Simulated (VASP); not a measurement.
# Ni (R-3m) in VASP: single point with PBE

Aim: the single point of Ni with PBE.

Program: VASP 6.6.1. These are calculated values, not measurements. Logs are shortened: lines on timing, memory, paths and dates and some standing lists are left out, and cuts for length are marked.

### Step 1. The cell of the first run

The typed cell holds 2 atoms: a = 4.307 Å, b = 4.307 Å, c = 4.307 Å, α = 33.61°, β = 33.61°, γ = 33.61°.

### Step 2. Single point, PBE, collinear spin, ferromagnetic start

INCAR reads:

```
PREC = Accurate
ENCUT = 520
EDIFF = 1E-6
ISMEAR = 0
SIGMA = 0.1
LREAL = F
LASPH = T
NELM = 150
ALGO = Normal
ISIF = 2
LWAVE = F
LCHARG = T
ISPIN = 2
MAGMOM = 0.81 0.81
LORBIT = 11
LMAXMIX = 4
GGA = PE
LELF = T
LVHAR = T
NBANDS = 21
```

KPOINTS reads:

```
regular mesh
0
Gamma
  12 12 12
```

POSCAR reads:

```
Ni
1.0
    1.2451323021      0.7188774698      4.0595465615
   -1.2451323021      0.7188774698      4.0595465615
    0.0000000000     -1.4377549395      4.0595465615
Ni
2
Direct
    0.7499997173      0.7499997173      0.7499997173
    0.2500002827      0.2500002827      0.2500002827
```

Potentials or basis: VASP PAW PBE potentials, release 64 (Ni).

Command:

```
$ cat potpaw_PBE.64/Ni/POTCAR > POTCAR
$ mpirun -np 1 vasp_std > vasp.out
```

OUTCAR:

```text
PREC = Accurate
   ENCUT = 520
   EDIFF = 1E-6
   ISMEAR = 0
   LREAL = F
   LASPH = T
   NELM = 150
   ISIF = 2
   ISPIN = 2
   LORBIT = 11
   GGA = PE

 ion  position               nearest neighbor table
   1  0.750  0.750  0.750-   2 2.49   2 2.49   2 2.49   2 2.49   2 2.49   2 2.49
   2  0.250  0.250  0.250-   1 2.49   1 2.49   1 2.49   1 2.49   1 2.49   1 2.49

  LATTYP: Found a trigonal (rhomboedric) cell.
 ALAT       =     4.3066294885
 COS(alpha) =     0.8328193628

  Lattice vectors:

 A1 = (   1.2451323021,   0.7188774698,   4.0595465615)
 A2 = (  -1.2451323021,   0.7188774698,   4.0595465615)
 A3 = (   0.0000000000,  -1.4377549395,   4.0595465615)

Analysis of symmetry for initial positions (statically):
=====================================================================
 Subroutine PRICEL returns following result:

  LATTYP: Found a trigonal (rhomboedric) cell.
 ALAT       =     2.4873863560
 COS(alpha) =     0.4988421930

  Lattice vectors:

 A1 = (   0.0000000000,  -1.4377549395,  -2.0297663949)
 A2 = (  -1.2451323021,   0.7188774698,  -2.0297663949)
 A3 = (   1.2451323021,   0.7188774697,  -2.0297801666)

   2 primitive cells build up your supercell.

 Routine SETGRP: Setting up the symmetry group for a
 trigonal (rhombohedral) supercell.

 Subroutine GETGRP returns: Found 12 space group operations
 (whereof 12 operations were pure point group operations)
 out of a pool of 12 trial point group operations.

The static configuration has the point symmetry D_3d.

Analysis of symmetry for dynamics (positions and initial velocities):
=====================================================================
 Subroutine PRICEL returns following result:

  LATTYP: Found a trigonal (rhomboedric) cell.
 ALAT       =     2.4873863560
 COS(alpha) =     0.4988421930

  Lattice vectors:

 A1 = (   0.0000000000,  -1.4377549395,  -2.0297663949)
 A2 = (  -1.2451323021,   0.7188774698,  -2.0297663949)
 A3 = (   1.2451323021,   0.7188774697,  -2.0297801666)

   2 primitive cells build up your supercell.

 Routine SETGRP: Setting up the symmetry group for a
 trigonal (rhombohedral) supercell.

 Subroutine GETGRP returns: Found 12 space group operations
 (whereof 12 operations were pure point group operations)
 out of a pool of 12 trial point group operations.

The dynamic configuration has the point symmetry D_3d.

Analysis of structural, dynamic, and magnetic symmetry:
=====================================================================
 Subroutine PRICEL returns following result:

  LATTYP: Found a trigonal (rhomboedric) cell.
 ALAT       =     2.4873863560
 COS(alpha) =     0.4988421930

  Lattice vectors:

 A1 = (   0.0000000000,  -1.4377549395,  -2.0297663949)
 A2 = (  -1.2451323021,   0.7188774698,  -2.0297663949)
 A3 = (   1.2451323021,   0.7188774697,  -2.0297801666)

   2 primitive cells build up your supercell.

 Routine SETGRP: Setting up the symmetry group for a
 trigonal (rhombohedral) supercell.

 Subroutine GETGRP returns: Found 12 space group operations
 (whereof 12 operations were pure point group operations)
 out of a pool of 12 trial point group operations.

The overall configuration has the point symmetry D_3d.

 Subroutine INISYM returns: Found 12 space group operations
 (whereof 12 operations are pure point group operations),
 and found     2 'primitive' translations

----------------------------------------------------------------------------------------

                                     Primitive cell

  volume of cell :      10.9011

  direct lattice vectors                    reciprocal lattice vectors
     0.000000000 -1.437754940 -2.029766395    -0.000000908 -0.463686406 -0.164222139
    -1.245132302  0.718877470 -2.029766395    -0.401564661  0.231842416 -0.164222139
     1.245132302  0.718877470 -2.029780167     0.401562845  0.231842416 -0.164222139

  length of vectors
     2.487386356  2.487386356  2.487397594     0.491908522  0.491908522  0.491907039

  position of ions in fractional coordinates (direct lattice)
     0.499998869  0.499998869  0.499998869

  ion indices of the primitive-cell ions
   primitive index   ion index
                 1           1

----------------------------------------------------------------------------------------

 KPOINTS: regular mesh

Automatic generation of k-mesh.
 Grid dimensions read from file:
 generate k-points for:   12   12   12

 Generating k-lattice:

  Cartesian coordinates                     Fractional coordinates (reciprocal lattice)
     0.033463646  0.019320245  0.006842581     0.083333333  0.000000000  0.000000000
    -0.033463646  0.019320245  0.006842581     0.000000000  0.083333333  0.000000000
     0.000000000 -0.038640490  0.006842581     0.000000000  0.000000000  0.083333333

  Length of vectors
     0.039241667  0.039241667  0.039241667

  Shift w.r.t. Gamma in fractional coordinates (k-lattice)
     0.000000000  0.000000000  0.000000000

 Subroutine IBZKPT returns following result:
 ===========================================

 Found    189 irreducible k-points:

 Following reciprocal coordinates:
            Coordinates               Weight
  0.000000  0.000000  0.000000      1.000000
  0.083333 -0.000000  0.000000      6.000000
  0.166667  0.000000  0.000000      6.000000
  0.250000 -0.000000  0.000000      6.000000
  0.333333  0.000000  0.000000      6.000000
  0.416667 -0.000000  0.000000      6.000000
[... 16 lines left out ...]
  0.500000  0.166667  0.000000     12.000000
 -0.416667  0.166667  0.000000     12.000000
 [... further k-points ...]
   k-points           NKPTS =    189   k-points in BZ     NKDIM =    189   number of bands    NBANDS=     21
   number of dos      NEDOS =    301   number of ions     NIONS =      2
   total plane-waves  NPLWV =  32768
   dimension x,y,z NGX =    32 NGY =   32 NGZ =   32
   dimension x,y,z NGXF=    64 NGYF=   64 NGZF=   64
   ions per type =               2
   NGX,Y,Z   is equivalent  to a cutoff of  12.35, 12.35, 12.35 a.u.
   NGXF,Y,Z  is equivalent  to a cutoff of  24.71, 24.71, 24.71 a.u.
 SYSTEM =  unknown system
   PREC   = accura    normal or accurate (medium, high low for compatibility)
   ISTART =      0    job   : 0-new  1-cont  2-samecut
   ICHARG =      2    charge: 1-file 2-atom 10-const
   ISPIN  =      2    spin polarized calculation?
   LNONCOLLINEAR =      F non collinear calculations
   LSORBIT =      F    spin-orbit coupling
   LASPH  =      T    aspherical Exc in radial PAW
   ENCUT  =  520.0 eV  38.22 Ry    6.18 a.u.   8.01  8.01  8.01*2*pi/ulx,y,z
   NELM   =    150;   NELMIN=  2; NELMDL= -5     # of ELM steps
   EDIFF  = 0.1E-05   stopping-criterion for ELM
   LREAL  =      F    real-space projection
   EDIFFG = 0.1E-04   stopping-criterion for IOM
   NSW    =      0    number of steps for IOM
   IBRION =     -1    ionic relax: 0-MD 1-quasi-New 2-CG
   NFREE  =      0    steps in history (QN), initial steepest desc. (CG)
   ISIF   =      2    stress and relaxation
   ISYM   =      2    0-nonsym 1-usesym 2-fastsym
   POTIM  = 0.5000    time-step for ionic-motion
   TEBEG  =    0.0;   TEEND  =   0.0 temperature during run
   PSTRESS=    0.0 pullay stress
   NELECT =      20.0000    total number of electrons
   NUPDOWN=      -1.0000    fix difference up-down
   EMIN   =  10.00;   EMAX   =-10.00  energy-range for DOS
   EFERMI =   0.00;   METHOD = LEGACY
   ISMEAR =     0;   SIGMA  =   0.10  broadening in eV -4-tet -1-fermi 0-gaus
   EFERMI_NEDOS =   21; number of points for ismear=-14 and -15
   IALGO  =     38    algorithm
   IMIX   =      4    mixing-type and parameters
     AMIX     =   0.40;   BMIX     =  1.00
     AMIX_MAG =   1.60;   BMIX_MAG =  1.00
  volume/ion in A,a.u.               =      10.90        73.56
  Fermi-wavevector in a.u.,A,eV,Ry     =   1.590688  3.005965 34.426680  2.530290
  Thomas-Fermi vector in A             =   2.689345
   LORBIT       =     11    0 simple, 1 ext, 2 COOP (PROOUT), +10 PAW based schemes
   GGA     = PE    functional components
   LHFCALC =     F    Hartree Fock is set to
   AEXX    =    0.0000 exact exchange contribution
   IVDW    =     0    specifies the selected vdW correction
   LEPSILON=     F    determine dielectric tensor
   LRPA    =     F    only Hartree local field effects (RPA)
 spin polarized calculation
 Gauss-broadening in eV      SIGMA  =   0.10
  energy-cutoff  :      520.00
  volume of cell :       21.80
 maximum number of plane-waves:       604
   NGX = 15   NGY = 15   NGZ = 15

 number of electron      20.0000003 magnetization       1.3148750

 Free energy of the ion-electron system (eV)
  ---------------------------------------------------
  ext. energy  EPLUGINS =         0.00000000
  ---------------------------------------------------
  free energy    TOTEN  =       -10.94831607 eV

  energy without entropy =      -10.93106148  energy(sigma->0) =      -10.93968878

 E-fermi :   9.3510     XC(G=0): -13.2447

 val. band max:        9.3491381163   @ k =  -0.4167   0.3333   0.1667
 cond. band min:       9.3545743299   @ k =  -0.4167  -0.4167   0.2500
 fundamental gap:      0.0054362136
 Fermi energy:         9.3510434308

 spin component 1

 k-point     1 :       0.0000    0.0000    0.0000
  band No.  band energies     occupation
      1       0.3521      1.00000
      2       4.5110      1.00000
      3       6.8921      1.00000
      4       6.8921      1.00000
      5       6.9001      1.00000
      6       6.9183      1.00000
[... 550 lines left out ...]
      5       6.5053      1.00000
      6       6.6061      1.00000
[... 13 lines left out ...]
     20      36.3374      0.00000
     21      39.2176      0.00000

 [... further k-points ...]

 spin component 2

 k-point     1 :       0.0000    0.0000    0.0000
  band No.  band energies     occupation
      1       0.3173      1.00000
      2       4.9662      1.00000
      3       7.5668      1.00000
      4       7.5668      1.00000
      5       7.6825      1.00000
      6       7.6825      1.00000
[... 550 lines left out ...]
      5       7.1483      1.00000
      6       7.2097      1.00000
[... 13 lines left out ...]
     20      36.3566      0.00000
     21      39.2543      0.00000

 [... further k-points ...]

------------------------ aborting loop because EDIFF is reached ----------------------------------------

  FORCE on cell =-STRESS in cart. coord.  units (eV):
  Direction    XX          YY          ZZ          XY          YZ          ZX
  --------------------------------------------------------------------------------------
  -------------------------------------------------------------------------------------
  Total       -0.0214694     -0.0214694     -0.0030834      0.0000000     -0.0000000      0.0000000
  in kB       -1.5777250     -1.5777250     -0.2265888      0.0000000     -0.0000000      0.0000000
  external PRESSURE =      -1.1273462 kB  Pullay stress =       0.0000000 kB

 VOLUME and BASIS-vectors are now :
 -----------------------------------------------------------------------------
  energy-cutoff  :      520.00
  volume of cell :       21.80
      direct lattice vectors                 reciprocal lattice vectors
     1.245132302  0.718877470  4.059546562     0.401563753  0.231842941  0.082110977
    -1.245132302  0.718877470  4.059546562    -0.401563753  0.231842941  0.082110977
     0.000000000 -1.437754939  4.059546562     0.000000000 -0.463685882  0.082110977

 POSITION                                       TOTAL-FORCE (eV/Angst)
 -----------------------------------------------------------------------------------
      0.00000      0.00000      9.13398         0.000000     -0.000000     -0.000000
      0.00000      0.00000      3.04466         0.000000      0.000000      0.000000
 -----------------------------------------------------------------------------------
    total drift:                                0.000000     -0.000000      0.000000

  FREE ENERGIE OF THE ION-ELECTRON SYSTEM (eV)
  ---------------------------------------------------
  free  energy   TOTEN  =       -10.9483160668 eV

  energy  without entropy=      -10.9310614846  energy(sigma->0) =      -10.93968878

 total charge

# of ion       s       p       d       tot
------------------------------------------
    1        0.498   0.497   8.311   9.306
    2        0.498   0.497   8.311   9.306
--------------------------------------------------
tot          0.996   0.994  16.622  18.612

 magnetization (x)

# of ion       s       p       d       tot
------------------------------------------
    1       -0.006  -0.026   0.702   0.670
    2       -0.006  -0.026   0.702   0.670
--------------------------------------------------
tot         -0.012  -0.052   1.404   1.340
```

Run time: 3.1 min. Hardware: 1 thread of Intel Xeon Platinum 8488C (Sapphire Rapids), shared host; peak memory 0.28 GiB.

What came out:

```yaml
Free_energy: -10.9483 eV
Pressure: -0.1 GPa
Net_moment: 1.31 μB per cell
Site_moments: Ni +0.67 μB
Valence_electrons_inside_the_program's_atomic_spheres: Ni 9.31
```
